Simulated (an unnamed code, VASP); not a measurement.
Sr in VASP and in the unnamed code

Contents of INCAR:

```
PREC = Accurate
ENCUT = 520
EDIFF = 1E-6
ISMEAR = 0
SIGMA = 0.15
LREAL = F
LASPH = T
NELM = 60
ALGO = Normal
ISIF = 2
LWAVE = F
LCHARG = F
GGA = PE
NBANDS = 11
```

Contents of KPOINTS:

```
regular mesh
0
Gamma
  14 14 14
```

The input POSCAR:

```
Sr
1.0
    0.0000000000      2.7989620000      3.1640440000
    2.7989620000      0.0000000000      3.1640440000
    2.7989620000      2.7989620000      0.0000000000
Sr
1
Direct
    0.0000000000      0.0000000000      0.0000000000
```

Input for the unnamed code:

```yaml
crystal:
  lattice:
    - [0.0, 2.798962, 3.164044]
    - [2.798962, 0.0, 3.164044]
    - [2.798962, 2.798962, 0.0]
  atoms:
    - { symbol: Sr, position: [0.0, 0.0, 0.0] }
basis:
  ecutwfc: 420
kpoints:
  mp_grid: { grid: [14, 14, 14] }
hamiltonian:
  xc: pbe
scf:
  occupations: { method: gaussian, width: 0.15 }
output:
  forces: true
  stress: true
  eigenvalues: true
```

Change from the starting cell: strain -0.080 along x and y, +0.040 along z, atoms carried along.

Alike in both runs: task single point; functional PBE; k mesh 14 × 14 × 14; occupations gaussian, width 0.15 eV; no spin polarisation.

```csv
,VASP,unnamed code
version,VASP 6.6.1,unnamed code
potentials or method,"VASP PAW PBE potentials, release 64 (Sr_sv)","scalar-relativistic, plane waves, PAW"
plane-wave cutoff (eV),520,420
valence electrons in the cell,10,10
```

|  | VASP | unnamed code | unnamed code less VASP |
| --- | --- | --- | --- |
| gap on the k mesh at the Fermi level (eV) | none | none | - |
| pressure (GPa) | 1.4 | 1.4 | -0.01 |
| traceless stress, the component that is largest in VASP (GPa) | -0.73 | -0.73 | 0.000 |

A gap of «none» marks a metal or a gap that the smearing closes.
